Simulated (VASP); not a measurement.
Wanted: the native input for a VASP 6.6.1 run.

```yaml
Task: single point
Functional: PBE
Potentials_or_basis: VASP PAW PBE potentials, release 64 (Al, C)
Cutoff: 600 eV
k_mesh: 24 × 24 × 14
Occupations: gaussian, width 0.1 eV
Spin: no spin polarisation
Dipole_correction: no
Further_INCAR_settings: ALGO = Normal; EDIFF = 1e-06; NBANDS = 10
```

The structure of AlC lies in POSCAR:

```
AlC
1.0
    2.8947964411      0.0000000000      0.0000000000
   -1.4473982206      2.5069672568      0.0000000000
    0.0000000000      0.0000000000      3.8354351524
Al C
1 1
Direct
    0.0000000000      0.0000000000      0.5000000000
    0.0000000000      0.0000000000      0.0000000000
```

One way to write it, as run:

INCAR

```
SYSTEM = AlC
  ALGO = Normal
  EDIFF = 1E-6
  ENCUT = 600
  GGA = PE
  GGA_COMPAT = .False.
  ISIF = 2
  ISMEAR = 0
  LASPH = .True.
  LCHARG = .False.
  LREAL = .False.
  LWAVE = .False.
  NBANDS = 10
  NELM = 120
  PREC = Accurate
  SIGMA = 0.1
```

KPOINTS

```
k-points
0
Gamma
  24 24 14
  0 0 0
```

Potentials or basis: VASP PAW PBE potentials, release 64 (Al, C).

The run is started by

```sh
$ cat potpaw_PBE.64/Al/POTCAR potpaw_PBE.64/C/POTCAR > POTCAR
$ mpirun -np 1 vasp_std > vasp.out
```

Results of the run:

The pressure is -0.1 GPa. The band gap on the k mesh is zero (an odd number of electrons rules out a gap without spin polarisation).

Caveat: an odd number of electrons without spin polarisation forces a metal; a magnetic or distorted state may lie lower.

It took 86 s on 1 thread of Intel Xeon 8481C (shared host), peak memory 0.28 GiB.
